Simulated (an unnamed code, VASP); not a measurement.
Li2S: VASP beside the unnamed code

INCAR

```
SYSTEM = Li2S
  PREC = Accurate
  ENCUT = 750
  EDIFF = 1E-6
  ISMEAR = -1
  SIGMA = 0.05
  LREAL = .FALSE.
  LASPH = .TRUE.
  NELM = 120
  ALGO = Normal
  ISIF = 2
  LWAVE = .FALSE.
  LCHARG = .FALSE.
  GGA = PS
  NBANDS = 13
  GGA_COMPAT = .FALSE.
```

Contents of KPOINTS:

```
regular mesh
0
G
  8 8 8
  0 0 0
```

POSCAR

```
Li2S
1.0
    0.0000000000      2.8633382973      2.8633382973
    2.8633382973      0.0000000000      2.8633382973
    2.8633382973      2.8633382973      0.0000000000
S Li
1 2
Direct
    0.0000000000      0.0000000000      0.0000000000
    0.7500000000      0.7500000000      0.7500000000
    0.2500000000      0.2500000000      0.2500000000
```

The input input.yaml:

```yaml
crystal:
  lattice:
    - [0.0, 2.8633382973, 2.8633382973]
    - [2.8633382973, 0.0, 2.8633382973]
    - [2.8633382973, 2.8633382973, 0.0]
  atoms:
    - { symbol: S, position: [0.0, 0.0, 0.0] }
    - { symbol: Li, position: [0.75, 0.75, 0.75] }
    - { symbol: Li, position: [0.25, 0.25, 0.25] }
kpoints:
  mp_grid: { grid: [8, 8, 8] }
scf:
  occupations: { method: fermi_dirac, width: 0.05 }
hamiltonian:
  xc: pbesol
  pseudopotentials: { kind: all_electron, lapw: { basis_error: 0.001 } }
output:
  forces: true
  stress: true
  eigenvalues: true
```

Change from the starting cell: volume scaled by 1.02.

Alike in both runs: task single point; functional PBEsol; k mesh 8 × 8 × 8; occupations fermi-dirac, width 0.05 eV; no spin polarisation.

|  | VASP | unnamed code |
| --- | --- | --- |
| version | VASP 6.6.1 | unnamed code |
| potentials or method | VASP PAW PBE potentials, release 64 (S, Li_sv), cutoff 750 eV | all-electron LAPW, scalar-relativistic |

VASP gave:

| Property | Result |
| --- | --- |
| gap on the k mesh at the Fermi level (eV) | 3.23 |
| least direct gap on the mesh (eV) | 4.03 |
| pressure (GPa) | -1.6 |

Q: What did the unnamed code give for the same quantities?

A: gap on the k mesh at the Fermi level (eV): 3.23; least direct gap on the mesh (eV): 4.02; pressure (GPa): -1.5.

VASP's potentials were made for PBE, not for PBEsol. The unnamed code ran all-electron here, and VASP with PAW potentials.

Cost of the runs:

|  | VASP | unnamed code |
| --- | --- | --- |
| wall time | not given | 2.7 s |
| run on | 1 core | 2 threads |
| processor | Intel Xeon 6975P-C (Granite Rapids) | Arm Neoverse N1 |
| launch command | `mpirun -np 1 vasp_std > vasp.out` | `dft run input.yaml --threads 2 --pin off --max-ram 8192MiB --backend cpu --events-out ev --progress --plain --runs-dir out` |

Each run was timed once on a shared host, so it is rough. A time includes anything else that the run computed. The unnamed code was a development build.
